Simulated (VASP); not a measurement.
# W (Im-3m) in VASP: relaxation of cell and atoms with PBEsol

Aim: the relaxation of cell and atoms of W with PBEsol.

All numbers are computed with VASP 6.6.1; they aren't measurements. Logs are shortened: lines on timing, memory, paths and dates and some standing lists are left out, and cuts for length are marked.

### 1 The cell of the first run

The structure is cubic, space group Im-3m (No. 229). Conventional cell: a = 3.165 Å, b = 3.165 Å, c = 3.165 Å, α = 90.00°, β = 90.00°, γ = 90.00°. W (site symmetry m-3m) has 14 W at 2.74 to 3.16 Å within 3.6 Å.

### 2 Relaxation of cell and atoms, PBEsol

The input, INCAR:

```
PREC = Accurate
ENCUT = 500
EDIFF = 1E-7
ISMEAR = 1
SIGMA = 0.1
LREAL = F
LASPH = T
NELM = 120
ALGO = Normal
ISIF = 3
LWAVE = F
LCHARG = F
GGA = PS
IBRION = 2
NSW = 80
EDIFFG = -0.01
GGA_COMPAT = F
NELMIN = 4
```

The input, KPOINTS:

```
regular mesh
0
Gamma
  20 20 20
```

The input, POSCAR:

```
W
1.0
   -1.5823450000      1.5823450000      1.5823450000
    1.5823450000     -1.5823450000      1.5823450000
    1.5823450000      1.5823450000     -1.5823450000
W
1
Direct
    0.0000000000      0.0000000000      0.0000000000
```

Potentials or basis: VASP PAW PBE potentials, release 64 (W_sv).

Command:

```sh
> cat potpaw_PBE.64/W_sv/POTCAR > POTCAR
> mpirun -np 1 vasp_std > vasp.out
```

OUTCAR:

```text
PREC = Accurate
   ENCUT = 500
   EDIFF = 1E-7
   ISMEAR = 1
   LREAL = F
   LASPH = T
   NELM = 120
   ISIF = 3
   GGA = PS
   IBRION = 2
   NSW = 80
   EDIFFG = -0.01
   NELMIN = 4

 ion  position               nearest neighbor table
   1  0.000  0.000  0.000-

  LATTYP: Found a body centered cubic cell.
 ALAT       =     3.1646900000

  Lattice vectors:

 A1 = (  -1.5823450000,   1.5823450000,   1.5823450000)
 A2 = (   1.5823450000,  -1.5823450000,   1.5823450000)
 A3 = (   1.5823450000,   1.5823450000,  -1.5823450000)

Analysis of symmetry for initial positions (statically):
=====================================================================
 Subroutine PRICEL returns:
 Original cell was already a primitive cell.

 Routine SETGRP: Setting up the symmetry group for a
 body centered cubic supercell.

 Subroutine GETGRP returns: Found 48 space group operations
 (whereof 48 operations were pure point group operations)
 out of a pool of 48 trial point group operations.

The static configuration has the point symmetry O_h .

Analysis of symmetry for dynamics (positions and initial velocities):
=====================================================================
 Subroutine PRICEL returns:
 Original cell was already a primitive cell.

 Routine SETGRP: Setting up the symmetry group for a
 body centered cubic supercell.

 Subroutine GETGRP returns: Found 48 space group operations
 (whereof 48 operations were pure point group operations)
 out of a pool of 48 trial point group operations.

The dynamic configuration has the point symmetry O_h .

 Subroutine INISYM returns: Found 48 space group operations
 (whereof 48 operations are pure point group operations),
 and found     1 'primitive' translations

----------------------------------------------------------------------------------------

                                     Primitive cell

  volume of cell :      15.8476

  direct lattice vectors                    reciprocal lattice vectors
    -1.582345000  1.582345000  1.582345000     0.000000000  0.315986716  0.315986716
     1.582345000 -1.582345000  1.582345000     0.315986716  0.000000000  0.315986716
     1.582345000  1.582345000 -1.582345000     0.315986716  0.315986716  0.000000000

  length of vectors
     2.740701935  2.740701935  2.740701935     0.446872699  0.446872699  0.446872699

  position of ions in fractional coordinates (direct lattice)
     0.000000000  0.000000000  0.000000000

  ion indices of the primitive-cell ions
   primitive index   ion index
                 1           1

----------------------------------------------------------------------------------------

 KPOINTS: regular mesh

Automatic generation of k-mesh.
 Grid dimensions read from file:
 generate k-points for:   20   20   20

 Generating k-lattice:

  Cartesian coordinates                     Fractional coordinates (reciprocal lattice)
     0.000000000  0.015799336  0.015799336     0.050000000  0.000000000  0.000000000
     0.015799336  0.000000000  0.015799336     0.000000000  0.050000000  0.000000000
     0.015799336  0.015799336  0.000000000     0.000000000  0.000000000  0.050000000

  Length of vectors
     0.022343635  0.022343635  0.022343635

  Shift w.r.t. Gamma in fractional coordinates (k-lattice)
     0.000000000  0.000000000  0.000000000

 Subroutine IBZKPT returns following result:
 ===========================================

 Found    256 irreducible k-points:

 Following reciprocal coordinates:
            Coordinates               Weight
  0.000000  0.000000  0.000000      1.000000
  0.050000  0.000000  0.000000     12.000000
  0.100000  0.000000  0.000000     12.000000
  0.150000  0.000000  0.000000     12.000000
  0.200000  0.000000  0.000000     12.000000
  0.250000  0.000000  0.000000     12.000000
[... 16 lines left out ...]
  0.200000  0.100000  0.000000     48.000000
  0.250000  0.100000  0.000000     48.000000
 [... further k-points ...]
   k-points           NKPTS =    256   k-points in BZ     NKDIM =    256   number of bands    NBANDS=     11
   number of dos      NEDOS =    301   number of ions     NIONS =      1
   total plane-waves  NPLWV =   8000
   dimension x,y,z NGX =    20 NGY =   20 NGZ =   20
   dimension x,y,z NGXF=    40 NGYF=   40 NGZF=   40
   ions per type =               1
   NGX,Y,Z   is equivalent  to a cutoff of  12.13, 12.13, 12.13 a.u.
   NGXF,Y,Z  is equivalent  to a cutoff of  24.26, 24.26, 24.26 a.u.
 SYSTEM =  unknown system
   PREC   = accura    normal or accurate (medium, high low for compatibility)
   ISTART =      0    job   : 0-new  1-cont  2-samecut
   ICHARG =      2    charge: 1-file 2-atom 10-const
   ISPIN  =      1    spin polarized calculation?
   LNONCOLLINEAR =      F non collinear calculations
   LSORBIT =      F    spin-orbit coupling
   LASPH  =      T    aspherical Exc in radial PAW
   ENCUT  =  500.0 eV  36.75 Ry    6.06 a.u.   5.00  5.00  5.00*2*pi/ulx,y,z
   NELM   =    120;   NELMIN=  4; NELMDL= -5     # of ELM steps
   EDIFF  = 0.1E-06   stopping-criterion for ELM
   LREAL  =      F    real-space projection
   EDIFFG = -.1E-01   stopping-criterion for IOM
   NSW    =     80    number of steps for IOM
   IBRION =      2    ionic relax: 0-MD 1-quasi-New 2-CG
   NFREE  =      1    steps in history (QN), initial steepest desc. (CG)
   ISIF   =      3    stress and relaxation
   ISYM   =      2    0-nonsym 1-usesym 2-fastsym
   POTIM  = 0.5000    time-step for ionic-motion
   TEBEG  =    0.0;   TEEND  =   0.0 temperature during run
   PSTRESS=    0.0 pullay stress
   NELECT =      14.0000    total number of electrons
   NUPDOWN=      -1.0000    fix difference up-down
   EMIN   =  10.00;   EMAX   =-10.00  energy-range for DOS
   EFERMI =   0.00;   METHOD = LEGACY
   ISMEAR =     1;   SIGMA  =   0.10  broadening in eV -4-tet -1-fermi 0-gaus
   EFERMI_NEDOS =   21; number of points for ismear=-14 and -15
   IALGO  =     38    algorithm
   IMIX   =      4    mixing-type and parameters
     AMIX     =   0.40;   BMIX     =  1.00
     AMIX_MAG =   1.60;   BMIX_MAG =  1.00
  volume/ion in A,a.u.               =      15.85       106.94
  Fermi-wavevector in a.u.,A,eV,Ry     =   1.570832  2.968442 33.572544  2.467512
  Thomas-Fermi vector in A             =   2.672506
   LORBIT       =      0    0 simple, 1 ext, 2 COOP (PROOUT), +10 PAW based schemes
   GGA     = PS    functional components
   LHFCALC =     F    Hartree Fock is set to
   AEXX    =    0.0000 exact exchange contribution
   IVDW    =     0    specifies the selected vdW correction
   LEPSILON=     F    determine dielectric tensor
   LRPA    =     F    only Hartree local field effects (RPA)
 conjugate gradient relaxation of ions
 non-spin polarized calculation
 Methfessel and Paxton  Order N= 1 SIGMA  =   0.10
  energy-cutoff  :      500.00
  volume of cell :       15.85
 maximum number of plane-waves:       420
   NGX =  9   NGY =  9   NGZ =  9

--------------------------------------- Ionic step        1  -------------------------------------------

 number of electron      14.0000004 magnetization

 Free energy of the ion-electron system (eV)
  ---------------------------------------------------
  ext. energy  EPLUGINS =         0.00000000
  ---------------------------------------------------
  free energy    TOTEN  =       -13.80822512 eV

  energy without entropy =      -13.80831691  energy(sigma->0) =      -13.80825572

------------------------ aborting loop because EDIFF is reached ----------------------------------------

  FORCE on cell =-STRESS in cart. coord.  units (eV):
  Direction    XX          YY          ZZ          XY          YZ          ZX
  --------------------------------------------------------------------------------------
  -------------------------------------------------------------------------------------
  Total       -0.2559824     -0.2559824     -0.2559824      0.0000000     -0.0000000     -0.0000000
  in kB      -25.8795723    -25.8795723    -25.8795723      0.0000000     -0.0000000     -0.0000000
  external PRESSURE =     -25.8795723 kB  Pullay stress =       0.0000000 kB
[... 55 lines left out ...]
  energy  without entropy=      -13.7952668322  energy(sigma->0) =      -13.79520261

--------------------------------------- Ionic step        3  -------------------------------------------

 number of electron      14.0000004 magnetization

 Free energy of the ion-electron system (eV)
  ---------------------------------------------------
  ext. energy  EPLUGINS =         0.00000000
  ---------------------------------------------------
  free energy    TOTEN  =       -13.80925271 eV

  energy without entropy =      -13.80935353  energy(sigma->0) =      -13.80928632

 E-fermi :  11.4334     XC(G=0): -13.8084

 val. band max:       11.4187758300   @ k =  -0.2500   0.3500   0.1500
 cond. band min:      11.4339825539   @ k =   0.5000   0.5000   0.2000
 fundamental gap:      0.0152067239
 Fermi energy:        11.4333911091

 k-point     1 :       0.0000    0.0000    0.0000
  band No.  band energies     occupation
      1     -62.7504      2.00000
      2     -26.2952      2.00000
      3     -26.2952      2.00000
      4     -26.2952      2.00000
      5       1.6950      2.00000
      6      10.1401      2.00000
      7      10.1401      2.00000
      8      10.1401      2.00000
      9      13.6454      0.00000
     10      13.6454      0.00000
     11      25.9542      0.00000
[... 309 lines left out ...]
 k-point    24 :       0.2500    0.1000    0.0000
  band No.  band energies     occupation
      1     -62.6536      2.00000
      2     -27.2022      2.00000
      3     -26.5957      2.00000
      4     -26.3471      2.00000
      5       5.0306      2.00000
      6       8.4899      2.00000
      7       9.2387      2.00000
      8      12.9033     -0.00000
      9      14.2705      0.00000
     10      14.6067      0.00000
     11      25.4493      0.00000

 [... further k-points ...]

------------------------ aborting loop because EDIFF is reached ----------------------------------------

  FORCE on cell =-STRESS in cart. coord.  units (eV):
  Direction    XX          YY          ZZ          XY          YZ          ZX
  --------------------------------------------------------------------------------------
  -------------------------------------------------------------------------------------
  Total       -0.0014583     -0.0014583     -0.0014583      0.0000000      0.0000000     -0.0000000
  in kB       -0.1485976     -0.1485976     -0.1485976      0.0000000      0.0000000     -0.0000000
  external PRESSURE =      -0.1485976 kB  Pullay stress =       0.0000000 kB
[... 16 lines left out ...]
  FREE ENERGIE OF THE ION-ELECTRON SYSTEM (eV)
  ---------------------------------------------------
  free  energy   TOTEN  =       -13.8092527138 eV

  energy  without entropy=      -13.8093535301  energy(sigma->0) =      -13.80928632

 reached required accuracy - stopping structural energy minimisation
```

Run time: 66 s. Hardware: 1 thread of Intel Xeon 8481C, shared host; peak memory 0.17 GiB.

What came out:

| Quantity | Value |
| --- | --- |
| Free energy | -13.8093 eV |
| Relaxed volume | 15.72 Å³/atom |
| Relaxed cell | a = 2.733 Å, b = 2.733 Å, c = 2.733 Å, α = 109.47°, β = 109.47°, γ = 109.47° |
| Space group after relaxing (to 0.1 Å) | Im-3m (No. 229) |
| Energy gained by relaxing | 1.0 meV/atom |
| Ionic steps | 3 |
| Pressure after relaxing | 0.0 GPa |
| Band gap on the k mesh | zero (bands 7 and 8 overlap by 6.48 eV) |

Step by step:
```
step  energy change (eV)  largest force (eV/Å)  pressure (GPa)  volume (Å³)
   1              0.0000                0.0000           -2.59        15.85
   2              0.0131                0.0000           10.19        15.27
   3             -0.0010                0.0000           -0.01        15.72
```

Final structure:
```yaml
crystal:
  lattice:
    - [-1.57818, 1.57818, 1.57818]
    - [1.57818, -1.57818, 1.57818]
    - [1.57818, 1.57818, -1.57818]
  atoms:
    - { symbol: W, position: [0.00000, 0.00000, 0.00000] }
```

Levels at points of the mesh, in eV from the Fermi level:
| k point | band 3 | band 4 | band 5 | band 6 | band 7 | band 8 | band 9 | band 10 | band 11 |
| --- | --- | --- | --- | --- | --- | --- | --- | --- | --- |
| (0.00, 0.00, 0.00) | -37.73 | -37.73 | -9.74 | -1.29 | -1.29 | -1.29 | 2.21 | 2.21 | 14.52 |
| (0.50, 0.00, 0.00) | -38.16 | -37.74 | -6.38 | -3.66 | 0.68 | 2.11 | 3.10 | 6.19 | 11.16 |
| (0.50, 0.50, 0.50) | -38.66 | -38.66 | -5.96 | -5.96 | 5.19 | 5.19 | 5.19 | 8.28 | 8.28 |

Caveat: the PAW data sets were made with another functional, which shifts forces and pressure a little; spin-orbit coupling is left out, which moves the levels of the heavy elements.
